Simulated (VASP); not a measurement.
# Si54Ni (a cell with a defect) in VASP: a series of runs, part 4 of 4

VASP 6.6.1.

### Step 6. Single point, PBE, collinear spin, ferromagnetic start (with an interstitial atom, then relaxed in part)

Contents of INCAR:

```
PREC     = Accurate       # precision mode
ENCUT    = 520            # plane-wave cutoff, eV
EDIFF    = 1E-7           # SCF threshold, eV
ISMEAR   = 0              # smearing method
SIGMA    = 0.02           # smearing width, eV
LREAL    = Auto         
LASPH    = T              # aspherical terms in the spheres
NELM     = 150            # most SCF steps
ALGO     = Normal         # electronic algorithm
ISIF     = 2              # what is computed and relaxed
LWAVE    = F              # write WAVECAR
LCHARG   = T              # write CHGCAR
ISPIN    = 2              # spin polarisation
MAGMOM   = 0 0 0 0 0 0 0 0 0 0 0 0 0 0 0 0 0 0 0 0 0 0 0 0 0 0 0 0 0 0 0 0 0 0 0 0 0 0 0 0 0 0 0 0 0 0 0 0 0 0 0 0 0 0 2 # initial moments
LORBIT   = 11             # projections on sites
LMAXMIX  = 4              # l up to which the mixer works
GGA      = PE             # functional
LELF     = T              # ELF
LVHAR    = T            
NBANDS   = 150            # bands
LUSENCCL = F
```

Contents of KPOINTS:

```
regular mesh
0
Gamma
  2 2 2
```

Contents of POSCAR:

```
Si54Ni
1.0
    8.2051406440      0.0000000000      8.2051406440
    8.2051406440      8.2051406440      0.0000000000
    0.0000000000      8.2051406440      8.2051406440
Si Ni
54 1
Direct
    0.2487809965      0.2486988595      0.2540445417
    0.2501724485      0.5820753146      0.2520896192
    0.2501657549      0.9159087363      0.2520725471
    0.5821727429      0.2500822976      0.2520726714
    0.5829490078      0.5828395388      0.2515971602
    0.5821856077      0.9159244616      0.2520311368
    0.9160125335      0.2500694149      0.2520541131
    0.9160205948      0.5820967486      0.2520298965
    0.9184336445      0.9183799664      0.2450034980
    0.2497086734      0.2496013667      0.5854288706
    0.2496592153      0.5824271646      0.5857136827
    0.2497320007      0.9154784579      0.5854016618
    0.5825347615      0.2495738914      0.5856970812
    0.5825293839      0.5824159349      0.5856792908
    0.5846697071      0.9172975791      0.5809593366
    0.9155701808      0.2496282367      0.5854095039
    0.9173882913      0.5845966154      0.5809440375
    0.9173840918      0.9172905340      0.5809461926
    0.2487018917      0.2485967574      0.9206039127
    0.2487027098      0.5823040336      0.9206146753
    0.2569808580      0.9121353270      0.9189451554
    0.5824054969      0.2485954892      0.9206232254
    0.5830007244      0.5829607212      0.9173870879
    0.5829838192      0.9168657680      0.9173798070
    0.9121920110      0.2569644806      0.9189144708
    0.9169601107      0.5829159088      0.9173775117
    0.9122226961      0.9121500140      0.9188527525
    0.1658249419      0.1657148247      0.1700558380
    0.1658433355      0.4986240217      0.1700652836
    0.1690142092      0.8315688371      0.1680685175
    0.4987015452      0.1657439890      0.1700744640
    0.5000408943      0.4999490567      0.1675478094
    0.5000341854      0.8326939697      0.1675454594
    0.8316622337      0.1689431784      0.1680407527
    0.8328055219      0.4999360164      0.1675384421
    0.8316809264      0.8315918628      0.1679749423
    0.1654507747      0.1653579304      0.5040551566
    0.1671777142      0.4991741393      0.5015215743
    0.1671787383      0.8323561597      0.5015057650
    0.4992845986      0.1670891721      0.5015024075
    0.4995503030      0.4994590728      0.5017369412
    0.4993152134      0.8323502319      0.5014657958
    0.8324618654      0.1670850394      0.5014849518
    0.8324588726      0.4992126315      0.5014647951
    0.8347450433      0.8346749778      0.4961101161
    0.1674289947      0.1673104475      0.8341832990
    0.1667783471      0.4988143798      0.8358241773
    0.1674644837      0.8312782248      0.8341586155
    0.4989246510      0.1666825197      0.8358111153
    0.4989268819      0.4988151149      0.8357975225
    0.5042600845      0.8327555565      0.8304108388
    0.8313726828      0.1673539410      0.8341622468
    0.8327964194      0.5042578276      0.8303927518
    0.8327858997      0.8327225054      0.8304071190
    0.0264834232      0.0264206137     -0.0791328826
```

Potentials or basis: VASP PAW PBE potentials, release 64 (Si, Ni).

Started as:

```sh
> cat potpaw_PBE.64/Si/POTCAR potpaw_PBE.64/Ni/POTCAR > POTCAR
> mpirun -np 1 vasp_std > vasp.out
```

OUTCAR:

```text
PREC = Accurate
   ENCUT = 520
   EDIFF = 1E-7
   ISMEAR = 0
   LREAL = Auto
   LASPH = T
   NELM = 150
   ISIF = 2
   ISPIN = 2
   LORBIT = 11
   GGA = PE

 ion  position               nearest neighbor table
   1  0.249  0.249  0.254-  31 2.37  29 2.37  28 2.37  37 2.37
   2  0.250  0.582  0.252-  38 2.36  30 2.36  29 2.37  32 2.37
   3  0.250  0.916  0.252-  39 2.36  30 2.36  28 2.37  33 2.37
   4  0.582  0.250  0.252-  40 2.36  34 2.36  31 2.37  32 2.37
   5  0.583  0.583  0.252-  32 2.37  33 2.37  35 2.37  41 2.37
   6  0.582  0.916  0.252-  42 2.36  36 2.36  31 2.37  33 2.37
   7  0.916  0.250  0.252-  43 2.36  34 2.36  28 2.37  35 2.37
   8  0.916  0.582  0.252-  44 2.36  36 2.36  29 2.37  35 2.37
   9  0.918  0.918  0.245-  34 2.37  36 2.37  30 2.38  45 2.38  55 3.07
  10  0.250  0.250  0.585-  46 2.36  38 2.36  40 2.36  37 2.37
  11  0.250  0.582  0.586-  41 2.37  38 2.37  39 2.37  47 2.37
  12  0.250  0.915  0.585-  48 2.36  39 2.36  42 2.36  37 2.37
  13  0.583  0.250  0.586-  41 2.37  43 2.37  40 2.37  49 2.37
  14  0.583  0.582  0.586-  41 2.37  44 2.37  42 2.37  50 2.37
  15  0.585  0.917  0.581-  51 2.36  40 2.37  42 2.37  45 2.37
  16  0.916  0.250  0.585-  52 2.36  43 2.36  44 2.36  37 2.37
[... 2402 lines left out ...]
  energy-cutoff  :      520.00
  volume of cell :     1104.81
      direct lattice vectors                 reciprocal lattice vectors
     8.205140644  0.000000000  8.205140644     0.060937408 -0.060937408  0.060937408
     8.205140644  8.205140644  0.000000000     0.060937408  0.060937408 -0.060937408
     0.000000000  8.205140644  8.205140644    -0.060937408  0.060937408  0.060937408

 POSITION                                       TOTAL-FORCE (eV/Angst)
 -----------------------------------------------------------------------------------
      4.08189      4.12508      4.12575        -0.000394      0.001594      0.001517
      6.82871      6.84444      4.12113         0.001668      0.000620      0.001128
      9.56781      9.58345      4.12094        -0.000199     -0.001522      0.001600
      6.82877      4.12025      6.84510         0.001278      0.001484      0.000759
      9.56546      6.84667      6.84757        -0.000763      0.001646      0.001387
     12.29220      9.58324      6.84487        -0.001791     -0.000899      0.000676
[... 47 lines left out ...]
     13.66573     13.64621     13.64673        -0.000034     -0.001932     -0.001260
      0.43409      7.77263      7.77314        -0.008080      0.008826      0.007686
 -----------------------------------------------------------------------------------
    total drift:                               -0.004726      0.008926      0.011042

  FREE ENERGIE OF THE ION-ELECTRON SYSTEM (eV)
  ---------------------------------------------------
  free  energy   TOTEN  =      -297.2101526835 eV

  energy  without entropy=     -297.2101526835  energy(sigma->0) =     -297.21015268

 total charge

# of ion       s       p       d       tot
------------------------------------------
    1        0.748   0.931   0.000   1.679
    2        0.749   0.932   0.000   1.681
    3        0.749   0.932   0.000   1.681
    4        0.749   0.932   0.000   1.681
    5        0.748   0.931   0.000   1.679
    6        0.749   0.932   0.000   1.681
[... 47 lines left out ...]
   54        0.750   0.927   0.000   1.677
   55        0.438   0.469   8.610   9.518
--------------------------------------------------
tot         40.814  50.765   8.610 100.189

 magnetization (x)

# of ion       s       p       d       tot
------------------------------------------
    1        0.000   0.000   0.000   0.000
    2        0.000   0.000   0.000   0.000
    3        0.000   0.000   0.000   0.000
    4        0.000   0.000   0.000   0.000
    5        0.000   0.000   0.000   0.000
    6        0.000   0.000   0.000   0.000
[... 47 lines left out ...]
   54        0.000   0.000   0.000   0.000
   55        0.000   0.000   0.000   0.000
--------------------------------------------------
tot          0.000   0.000   0.000   0.000
```

OSZICAR:

```text
N       E                     dE             d eps       ncg     rms          rms(c)
DAV:   1     0.690055094603E+03    0.69006E+03   -0.85415E+04  4800   0.126E+03
DAV:   2    -0.216246915824E+03   -0.90630E+03   -0.84672E+03  5312   0.200E+02
DAV:   3    -0.299632495138E+03   -0.83386E+02   -0.80657E+02  6122   0.594E+01
[... 29 lines left out ...]
DAV:  33    -0.297210152311E+03   -0.70635E-06   -0.18386E-05  7248   0.344E-02    0.231E-02
DAV:  34    -0.297210153116E+03   -0.80527E-06   -0.37312E-06  5864   0.442E-03    0.117E-02
DAV:  35    -0.297210152747E+03    0.36912E-06   -0.67839E-07  5552   0.665E-03    0.567E-03
DAV:  36    -0.297210153060E+03   -0.31310E-06   -0.32576E-07  4528   0.435E-03    0.512E-03
DAV:  37    -0.297210152684E+03    0.37603E-06   -0.38561E-07  4448   0.454E-03    0.307E-03
DAV:  38    -0.297210152684E+03    0.37187E-09   -0.49351E-08  2888   0.170E-03
   1 F= -.29721015E+03 E0= -.29721015E+03  d E =-.171333E-11  mag=     0.0000
```

It took 23 min on 1 × NVIDIA H100 80GB with 1 thread of Intel Xeon Platinum 8481C at 2.70GHz (Sapphire Rapids), shared host; peak memory 3.1 GiB.

Results:

- Free energy: -297.2102 eV
- Pressure: 0.3 GPa
- Largest force: 0.021 eV/Å
- Band gap on the k mesh: 0.30 eV
- Net moment: 0.00 μB per cell
- Valence electrons inside the program's atomic spheres: Si 1.68, 1.67 (each value once); Ni 9.52

Forces in eV/Å, atoms in the order of the input:
```
Si   0.000  0.002  0.002
Si   0.002  0.001  0.001
Si   0.000 -0.002  0.002
Si   0.001  0.001  0.001
Si  -0.001  0.002  0.001
Si  -0.002 -0.001  0.001
Si   0.000  0.002 -0.001
Si  -0.002  0.000  0.000
Si   0.009 -0.009 -0.006
Si   0.004 -0.003 -0.004
Si   0.000  0.000  0.001
Si   0.003 -0.004 -0.003
Si  -0.001  0.001  0.000
Si   0.001  0.001  0.000
Si   0.000 -0.001  0.001
Si   0.004 -0.003 -0.004
Si   0.000  0.002 -0.002
Si  -0.003 -0.001 -0.001
Si   0.001  0.003  0.003
Si  -0.002  0.000  0.004
Si   0.008 -0.007  0.018
Si  -0.002  0.003 -0.001
Si  -0.004  0.000  0.001
Si   0.000  0.005  0.002
Si   0.008  0.014 -0.004
Si   0.000  0.001  0.004
Si  -0.014 -0.008 -0.005
Si  -0.003  0.000  0.000
Si  -0.001  0.003 -0.002
Si  -0.006  0.005  0.000
Si   0.000 -0.002  0.002
Si   0.000 -0.001 -0.002
Si   0.001 -0.001 -0.002
Si  -0.005  0.000  0.004
Si   0.001 -0.001 -0.001
Si  -0.001  0.006  0.005
Si   0.007 -0.006 -0.006
Si   0.000  0.000 -0.002
Si  -0.001  0.000 -0.002
Si  -0.001 -0.001  0.000
Si   0.001 -0.001 -0.002
Si   0.000  0.000  0.000
Si   0.000 -0.001  0.000
Si  -0.001  0.000  0.000
Si  -0.003  0.006  0.006
Si   0.014  0.006  0.000
Si  -0.002  0.000 -0.005
Si  -0.006 -0.013 -0.001
Si  -0.002 -0.004  0.000
Si   0.003  0.000  0.000
Si   0.004 -0.002  0.004
Si  -0.004  0.002 -0.014
Si   0.003  0.002  0.000
Si   0.000 -0.002 -0.001
Ni  -0.008  0.009  0.008
```

Levels at points of the mesh, in eV from the valence-band top:
Spin up:
| k point | band 111 | band 112 | band 113 | band 114 | band 115 | band 116 |
| --- | --- | --- | --- | --- | --- | --- |
| (0.00, 0.00, 0.00) | -0.20 | 0.00 | 0.00 | 0.30 | 0.57 | 0.57 |
| (0.50, 0.00, 0.00) | -0.59 | -0.55 | -0.30 | 0.69 | 0.90 | 0.93 |
| (0.00, 0.50, 0.00) | -0.59 | -0.55 | -0.30 | 0.69 | 0.90 | 0.93 |
| (0.00, 0.00, 0.50) | -0.63 | -0.21 | -0.21 | 0.63 | 0.89 | 0.89 |
| (0.50, 0.50, 0.50) | -0.59 | -0.55 | -0.30 | 0.69 | 0.90 | 0.93 |
| (0.50, 0.50, 0.00) | -0.67 | -0.65 | -0.33 | 0.49 | 0.60 | 1.45 |
| (0.00, 0.50, 0.50) | -0.67 | -0.65 | -0.33 | 0.49 | 0.60 | 1.45 |
| (0.50, 0.00, 0.50) | -0.67 | -0.65 | -0.33 | 0.49 | 0.60 | 1.45 |
Spin down:
| k point | band 111 | band 112 | band 113 | band 114 | band 115 | band 116 |
| --- | --- | --- | --- | --- | --- | --- |
| (0.00, 0.00, 0.00) | -0.20 | 0.00 | 0.00 | 0.30 | 0.57 | 0.57 |
| (0.50, 0.00, 0.00) | -0.59 | -0.55 | -0.30 | 0.69 | 0.90 | 0.93 |
| (0.00, 0.50, 0.00) | -0.59 | -0.55 | -0.30 | 0.69 | 0.90 | 0.93 |
| (0.00, 0.00, 0.50) | -0.63 | -0.21 | -0.21 | 0.63 | 0.89 | 0.89 |
| (0.50, 0.50, 0.50) | -0.59 | -0.55 | -0.30 | 0.69 | 0.90 | 0.93 |
| (0.50, 0.50, 0.00) | -0.67 | -0.65 | -0.33 | 0.49 | 0.60 | 1.45 |
| (0.00, 0.50, 0.50) | -0.67 | -0.65 | -0.33 | 0.49 | 0.60 | 1.45 |
| (0.50, 0.00, 0.50) | -0.67 | -0.65 | -0.33 | 0.49 | 0.60 | 1.45 |

Caveat: the cell differs from its parent crystal (with an interstitial atom, then relaxed in part); the moments typed at the start vanished in this run.

### Step 7. The runs side by side

| cell | gap on the mesh (eV) | pressure (GPa) | largest force (eV/Å) |
| --- | --- | --- | --- |
| as given, atomic positions A | 0.30 | 0.3 | 0.02 |
| as given, atomic positions B | 0.33 | 0.3 | 0.07 |
| as given, atomic positions C | 0.30 | 0.3 | 0.02 |

Alike in all rows: task single point; level PBE; potentials or basis VASP PAW PBE potentials, release 64 (Si, Ni); no spin polarisation; k mesh 2 × 2 × 2; cutoff (eV) 520; smearing gaussian 0.02 eV.

Total energies depend on the potentials used, so only differences within one code and one set of settings carry meaning.
